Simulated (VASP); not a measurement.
A run of VASP 6.6.1 is set up as follows.

Contents of INCAR:

```
  PREC = Accurate
  ENCUT = 520
  EDIFF = 1E-7
  ISMEAR = 0
  SIGMA = 0.2
  LREAL = F
  LASPH = T
  NELM = 60
  ALGO = Fast
  ISIF = 2
  LWAVE = F
  LCHARG = T
  GGA = PE
  LELF = T
  LVHAR = T
  NBANDS = 31
```

Contents of KPOINTS:

```
Automatic mesh
0
Gamma
  6 4 4
```

The input POSCAR:

```
BaMg2B2
1.0
   -3.1385539672     -3.1381408138      0.0000000000
    0.0000000000      3.1381408138      4.6437899366
   -3.1385539672      6.2762816275     -4.6437899366
Ba Mg B
2 4 4
Direct
    0.5000000000      0.5000000000      0.5000000000
    1.0000000000      0.0000000000      0.0000000000
    0.6250000000      0.3750000000      0.8750000000
    0.1250000000      0.8750000000      0.3750000000
    0.8750000000      0.1250000000      0.6250000000
    0.3750000000      0.6250000000      0.1250000000
    0.2944965037      0.8834895112      0.7055034963
    0.7944965037      0.3834895112      0.2055034963
    0.2055034963      0.6165104888      0.7944965037
    0.7055034963      0.1165104888      0.2944965037
```

Potentials or basis: VASP PAW PBE potentials, release 64 (Ba_sv, Mg, B).

Command:

```bash
$ cat potpaw_PBE.64/Ba_sv/POTCAR potpaw_PBE.64/Mg/POTCAR potpaw_PBE.64/B/POTCAR > POTCAR
$ mpirun -np 1 vasp_std > vasp.out
```

Q: What does it give for the pressure?

A: 0.4 GPa.

Q: What does it give for the largest force?

A: 0.036 eV/Å.

Q: Estimate the band gap on the k mesh.

A: Zero (bands 20 and 21 overlap by 1.38 eV).

Stress tensor (GPa, compression positive):
```
 0.46  0.03 -0.11
 0.03  0.30  0.05
-0.11  0.05  0.50
```

Caveat: spin-orbit coupling is left out, which moves the levels of the heavy elements.

Timing: the PBE single point behind this (10 atoms in its input) took 5.7 min of wall time on one MPI rank of Intel Xeon 6975P-C (Granite Rapids). The host was shared with other jobs.
